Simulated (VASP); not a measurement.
# LaHfO (Cmmm) in VASP: single point with PBE

Aim: the single point of LaHfO with PBE.

Program: VASP 6.6.1. These are calculated values, not measurements. Logs are shortened: lines on timing, memory, paths and dates and some standing lists are left out, and cuts for length are marked.

### Step 1. The cell of the first run

The structure is orthorhombic, space group Cmmm (No. 65). The conventional cell has a = 7.542 Å, b = 8.555 Å, c = 3.688 Å, α = 90.00°, β = 90.00°, γ = 90.00°. La (site symmetry m2m) has 4 O at 2.64 Å and 8 Hf at 3.35 to 3.46 Å within 3.5 Å. Hf (site symmetry 2mm) has 2 O at 2.15 Å within 2.9 Å. Within 2.9 Å of O (site symmetry 2/m) lie 2 Hf at 2.15 Å and 4 La at 2.64 Å.

### Step 2. Single point, PBE

File POSCAR:

```
LaHfO
1.0
    3.7708632524     -4.2775492558      0.0000000000
    3.7708632524      4.2775492558      0.0000000000
    0.0000000000      0.0000000000      3.6883843846
La Hf O
2 2 2
Direct
    0.2666822275      0.7333177725      0.0000000000
    0.7333177725      0.2666822275      0.0000000000
    0.7841741720      0.7841741720      0.5000000000
    0.2158258280      0.2158258280      0.5000000000
    0.0000000000      0.5000000000      0.5000000000
    0.5000000000      0.0000000000      0.5000000000
```

File INCAR.step1:

```
PREC     = Accurate       # precision mode
ENCUT    = 520            # plane-wave cutoff, eV
EDIFF    = 1E-7           # SCF threshold, eV
ISMEAR   = 0              # smearing method
SIGMA    = 0.1            # smearing width, eV
LREAL    = False          # projectors in reciprocal space
LASPH    = True           # aspherical terms in the spheres
NELM     = 60             # most SCF steps
ALGO     = Normal         # electronic algorithm
ISIF     = 2              # what is computed and relaxed
LWAVE    = False          # write WAVECAR
LCHARG   = True           # write CHGCAR
LMAXMIX  = 6              # l up to which the mixer works
GGA      = PE             # functional
NBANDS   = 36             # bands
```

File KPOINTS.step1:

```
regular mesh
0
Gamma
  6 6 8
```

File INCAR.step2:

```
PREC     = Accurate       # precision mode
ENCUT    = 520            # plane-wave cutoff, eV
EDIFF    = 1E-7           # SCF threshold, eV
ISMEAR   = -5             # smearing method
SIGMA    = 0.1            # smearing width, eV
LREAL    = False          # projectors in reciprocal space
LASPH    = True           # aspherical terms in the spheres
NELM     = 60             # most SCF steps
ALGO     = Normal         # electronic algorithm
ISIF     = 2              # what is computed and relaxed
LWAVE    = False          # write WAVECAR
LCHARG   = False          # write CHGCAR
LMAXMIX  = 6              # l up to which the mixer works
GGA      = PE             # functional
LORBIT   = 10             # projections on sites
NEDOS    = 2001           # points of the DOS
ICHARG   = 11             # starting density
```

File KPOINTS.step2:

```
regular mesh
0
Gamma
  9 9 12
```

Potentials or basis: VASP PAW PBE potentials, release 64 (La, Hf_pv, O).

Run with:

```bash
cat potpaw_PBE.64/La/POTCAR potpaw_PBE.64/Hf_pv/POTCAR potpaw_PBE.64/O/POTCAR > POTCAR
cp INCAR.step1 INCAR
cp KPOINTS.step1 KPOINTS
mpirun -np 1 vasp_std > vasp.out
cp INCAR.step2 INCAR
cp KPOINTS.step2 KPOINTS
mpirun -np 1 vasp_std > vasp.out
```

OUTCAR:

```text
PREC = Accurate
   ENCUT = 520
   EDIFF = 1E-7
   ISMEAR = -5
   LREAL = False
   LASPH = True
   NELM = 60
   ISIF = 2
   GGA = PE
   LORBIT = 10
   ICHARG = 11

 ion  position               nearest neighbor table
   1  0.267  0.733  0.000-   5 2.64   6 2.64   5 2.64   6 2.64   3 3.35   4 3.35   3 3.35   4 3.35
                             3 3.46   3 3.46   4 3.46   4 3.46
   2  0.733  0.267  0.000-   5 2.64   6 2.64   5 2.64   6 2.64   3 3.35   4 3.35   3 3.35   4 3.35
                             3 3.46   3 3.46   4 3.46   4 3.46
   3  0.784  0.784  0.500-   5 2.15   6 2.15   4 3.26   2 3.35   1 3.35   1 3.35   2 3.35   2 3.46
                             2 3.46   1 3.46   1 3.46
   4  0.216  0.216  0.500-   5 2.15   6 2.15   3 3.26   2 3.35   1 3.35   1 3.35   2 3.35   1 3.46
                             2 3.46   2 3.46   1 3.46
   5  0.000  0.500  0.500-   3 2.15   4 2.15   1 2.64   2 2.64   1 2.64   2 2.64
   6  0.500  0.000  0.500-   3 2.15   4 2.15   1 2.64   2 2.64   1 2.64   2 2.64

  LATTYP: Found a base centered orthorhombic cell.
 ALAT       =     7.5417265048
 B/A-ratio  =     1.1343687027
 C/A-ratio  =     0.4890636623

  Lattice vectors:

 A1 = (   3.7708632524,  -4.2775492558,   0.0000000000)
 A2 = (   3.7708632524,   4.2775492558,   0.0000000000)
 A3 = (   0.0000000000,   0.0000000000,   3.6883843846)

Analysis of symmetry for initial positions (statically):
=====================================================================
 Subroutine PRICEL returns:
 Original cell was already a primitive cell.

 Routine SETGRP: Setting up the symmetry group for a
 base centered orthorhombic supercell.

 Subroutine GETGRP returns: Found  8 space group operations
 (whereof  8 operations were pure point group operations)
 out of a pool of  8 trial point group operations.

The static configuration has the point symmetry D_2h.

Analysis of symmetry for dynamics (positions and initial velocities):
=====================================================================
 Subroutine PRICEL returns:
 Original cell was already a primitive cell.

 Routine SETGRP: Setting up the symmetry group for a
 base centered orthorhombic supercell.

 Subroutine GETGRP returns: Found  8 space group operations
 (whereof  8 operations were pure point group operations)
 out of a pool of  8 trial point group operations.

The dynamic configuration has the point symmetry D_2h.

 Subroutine INISYM returns: Found  8 space group operations
 (whereof  8 operations are pure point group operations),
 and found     1 'primitive' translations

----------------------------------------------------------------------------------------

                                     Primitive cell

  volume of cell :     118.9877

  direct lattice vectors                    reciprocal lattice vectors
     3.770863252 -4.277549256  0.000000000     0.132595633 -0.116889361  0.000000000
     3.770863252  4.277549256  0.000000000     0.132595633  0.116889361  0.000000000
     0.000000000  0.000000000  3.688384385     0.000000000  0.000000000  0.271121417

  length of vectors
     5.702353664  5.702353664  3.688384385     0.176761774  0.176761774  0.271121417

  position of ions in fractional coordinates (direct lattice)
     0.266682227  0.733317773  0.000000000
     0.733317773  0.266682227  0.000000000
     0.784174172  0.784174172  0.500000000
     0.215825828  0.215825828  0.500000000
     1.000000000  0.500000000  0.500000000
     0.500000000  1.000000000  0.500000000

  ion indices of the primitive-cell ions
   primitive index   ion index
                 1           1
                 2           2
                 3           3
                 4           4
                 5           5
                 6           6

----------------------------------------------------------------------------------------

 KPOINTS: regular mesh

Automatic generation of k-mesh.
 Grid dimensions read from file:
 generate k-points for:    9    9   12

 Generating k-lattice:

  Cartesian coordinates                     Fractional coordinates (reciprocal lattice)
     0.014732848 -0.012987707  0.000000000     0.111111111  0.000000000  0.000000000
     0.014732848  0.012987707  0.000000000     0.000000000  0.111111111  0.000000000
     0.000000000  0.000000000  0.022593451     0.000000000  0.000000000  0.083333333

  Length of vectors
     0.019640197  0.019640197  0.022593451

  Shift w.r.t. Gamma in fractional coordinates (k-lattice)
     0.000000000  0.000000000  0.000000000

 TETIRR: Found   1458 inequivalent tetrahedra from     5832

 Subroutine IBZKPT returns following result:
 ===========================================

 Found    175 irreducible k-points:

 Following reciprocal coordinates:
            Coordinates               Weight
  0.000000  0.000000  0.000000      1.000000
  0.111111  0.000000  0.000000      4.000000
  0.222222  0.000000  0.000000      4.000000
  0.333333  0.000000  0.000000      4.000000
  0.444444  0.000000  0.000000      4.000000
  0.111111  0.111111  0.000000      2.000000
[... 16 lines left out ...]
 -0.333333  0.333333  0.000000      2.000000
  0.444444  0.444444  0.000000      2.000000
 [... further k-points ...]
   k-points           NKPTS =    175   k-points in BZ     NKDIM =    175   number of bands    NBANDS=     32
   number of dos      NEDOS =   2001   number of ions     NIONS =      6
   total plane-waves  NPLWV =  49392
   dimension x,y,z NGX =    42 NGY =   42 NGZ =   28
   dimension x,y,z NGXF=    84 NGYF=   84 NGZF=   56
   ions per type =               2   2   2
   NGX,Y,Z   is equivalent  to a cutoff of  12.24, 12.24, 12.62 a.u.
   NGXF,Y,Z  is equivalent  to a cutoff of  24.49, 24.49, 25.24 a.u.
 SYSTEM =  unknown system
   PREC   = accura    normal or accurate (medium, high low for compatibility)
   ISTART =      0    job   : 0-new  1-cont  2-samecut
   ICHARG =     11    charge: 1-file 2-atom 10-const
   ISPIN  =      1    spin polarized calculation?
   LNONCOLLINEAR =      F non collinear calculations
   LSORBIT =      F    spin-orbit coupling
   LASPH  =      T    aspherical Exc in radial PAW
   ENCUT  =  520.0 eV  38.22 Ry    6.18 a.u.  10.60 10.60  6.86*2*pi/ulx,y,z
   NELM   =     60;   NELMIN=  2; NELMDL=  0     # of ELM steps
   EDIFF  = 0.1E-06   stopping-criterion for ELM
   LREAL  =      F    real-space projection
   EDIFFG = 0.1E-05   stopping-criterion for IOM
   NSW    =      0    number of steps for IOM
   IBRION =     -1    ionic relax: 0-MD 1-quasi-New 2-CG
   NFREE  =      0    steps in history (QN), initial steepest desc. (CG)
   ISIF   =      2    stress and relaxation
   ISYM   =      2    0-nonsym 1-usesym 2-fastsym
   POTIM  = 0.5000    time-step for ionic-motion
   TEBEG  =    0.0;   TEEND  =   0.0 temperature during run
   PSTRESS=    0.0 pullay stress
   NELECT =      54.0000    total number of electrons
   NUPDOWN=      -1.0000    fix difference up-down
   EMIN   =  10.00;   EMAX   =-10.00  energy-range for DOS
   EFERMI =   0.00;   METHOD = LEGACY
   ISMEAR =    -5;   SIGMA  =   0.10  broadening in eV -4-tet -1-fermi 0-gaus
   EFERMI_NEDOS =   21; number of points for ismear=-14 and -15
   IALGO  =     38    algorithm
   IMIX   =      4    mixing-type and parameters
     AMIX     =   0.40;   BMIX     =  1.00
     AMIX_MAG =   1.60;   BMIX_MAG =  1.00
  volume/ion in A,a.u.               =      19.83       133.83
  Fermi-wavevector in a.u.,A,eV,Ry     =   1.258072  2.377411 21.534548  1.582745
  Thomas-Fermi vector in A             =   2.391699
   LORBIT       =     10    0 simple, 1 ext, 2 COOP (PROOUT), +10 PAW based schemes
   GGA     = PE    functional components
   LHFCALC =     F    Hartree Fock is set to
   AEXX    =    0.0000 exact exchange contribution
   IVDW    =     0    specifies the selected vdW correction
   LEPSILON=     F    determine dielectric tensor
   LRPA    =     F    only Hartree local field effects (RPA)
 non-spin polarized calculation
 Fermi weights with tetrahedron method with Bloechl corrections
  energy-cutoff  :      520.00
  volume of cell :      118.99
 maximum number of plane-waves:      3231

 number of electron      53.9999991 magnetization

 Free energy of the ion-electron system (eV)
  ---------------------------------------------------
  ext. energy  EPLUGINS =         0.00000000
  ---------------------------------------------------
  free energy    TOTEN  =       -50.42756793 eV

  energy without entropy =      -50.42756793  energy(sigma->0) =      -50.42756793

 E-fermi :   7.9069     XC(G=0): -10.8996

 val. band max:        7.9556288037   @ k =   0.4444   0.1111   0.5000
 cond. band min:       7.8632989239   @ k =   0.4444   0.4444   0.1667
 fundamental gap:     -0.0923298798
 Fermi energy:         7.9068516304

 k-point     1 :       0.0000    0.0000    0.0000
  band No.  band energies     occupation
      1     -24.6868      2.00000
      2     -24.5815      2.00000
      3     -23.6073      2.00000
      4     -23.5086      2.00000
      5     -23.3100      2.00000
      6     -23.2069      2.00000
[... 24 lines left out ...]
     31       9.7381      0.00000
     32       9.9000      0.00000

 k-point     2 :       0.1111    0.0000    0.0000
  band No.  band energies     occupation
      1     -24.6868      2.00000
      2     -24.5881      2.00000
      3     -23.6009      2.00000
      4     -23.5088      2.00000
      5     -23.3079      2.00000
      6     -23.2066      2.00000
[... 24 lines left out ...]
     31       9.7625      0.00000
     32       9.8046      0.00000
[... 733 lines left out ...]
     31       9.2616      0.00000
     32       9.5132      0.00000

 k-point    24 :       0.4444    0.4444    0.0000
  band No.  band energies     occupation
      1     -24.7409      2.00000
      2     -24.6297      2.00000
      3     -23.5235      2.00000
      4     -23.4926      2.00000
      5     -23.2719      2.00000
      6     -23.2032      2.00000
[... 24 lines left out ...]
     31       9.0354      0.00000
     32       9.6397      0.00000

 [... further k-points ...]
[... 5 lines left out ...]
  --------------------------------------------------------------------------------------
  -------------------------------------------------------------------------------------
  Total       -0.3229387     -1.0325439     -0.1948042      0.0000000      0.0000000      0.0000000
  in kB       -4.3483920    -13.9032751     -2.6230527      0.0000000      0.0000000      0.0000000
  external PRESSURE =      -6.9582400 kB  Pullay stress =       0.0000000 kB

 VOLUME and BASIS-vectors are now :
 -----------------------------------------------------------------------------
  energy-cutoff  :      520.00
  volume of cell :      118.99
      direct lattice vectors                 reciprocal lattice vectors
     3.770863252 -4.277549256  0.000000000     0.132595633 -0.116889361  0.000000000
     3.770863252  4.277549256  0.000000000     0.132595633  0.116889361  0.000000000
     0.000000000  0.000000000  3.688384385     0.000000000  0.000000000  0.271121417

 POSITION                                       TOTAL-FORCE (eV/Angst)
 -----------------------------------------------------------------------------------
      3.77086      1.99606      0.00000         0.000000      0.002859      0.000000
      3.77086     -1.99606      0.00000         0.000000     -0.002859      0.000000
      5.91403      0.00000      1.84419        -0.026601      0.000000     -0.000000
      1.62770      0.00000      1.84419         0.026601      0.000000      0.000000
      1.88543      2.13877      1.84419         0.000000      0.000000      0.000000
      1.88543     -2.13877      1.84419         0.000000      0.000000      0.000000
 -----------------------------------------------------------------------------------
    total drift:                               -0.000000     -0.000000      0.000000

  FREE ENERGIE OF THE ION-ELECTRON SYSTEM (eV)
  ---------------------------------------------------
  free  energy   TOTEN  =       -50.4275679265 eV

  energy  without entropy=      -50.4275679265  energy(sigma->0) =      -50.42756793

 total charge

# of ion       s       p       d       f       tot
--------------------------------------------------
    1        2.026   5.617   0.870   0.167   8.680
    2        2.026   5.617   0.870   0.167   8.680
    3        0.358   6.373   1.523   0.000   8.253
    4        0.358   6.373   1.523   0.000   8.253
    5        1.560   3.458   0.000   0.000   5.018
    6        1.560   3.458   0.000   0.000   5.018
--------------------------------------------------
tot          7.887  30.895   4.785   0.335  43.902
```

Wall time 14 min (1 thread of Intel Xeon Platinum 8488C (Sapphire Rapids), shared host); peak memory 0.73 GiB.

Results:

* Valence electrons inside the program's atomic spheres: La 8.68; Hf 8.25; O 5.02

Levels at points of the mesh, in eV from the Fermi level:
```
           k point  band 23  band 24  band 25  band 26  band 27  band 28  band 29  band 30  band 31  band 32
(0.00, 0.00, 0.00)    -4.44    -2.76    -2.34     0.01     0.56     0.69     1.02     1.10     1.83     1.99
(0.00, 0.00, 0.50)    -1.68    -1.22    -1.15    -1.15    -0.04     0.10     0.77     1.13     1.29     1.57
```

Caveat: spin-orbit coupling is left out, which moves the levels of the heavy elements.
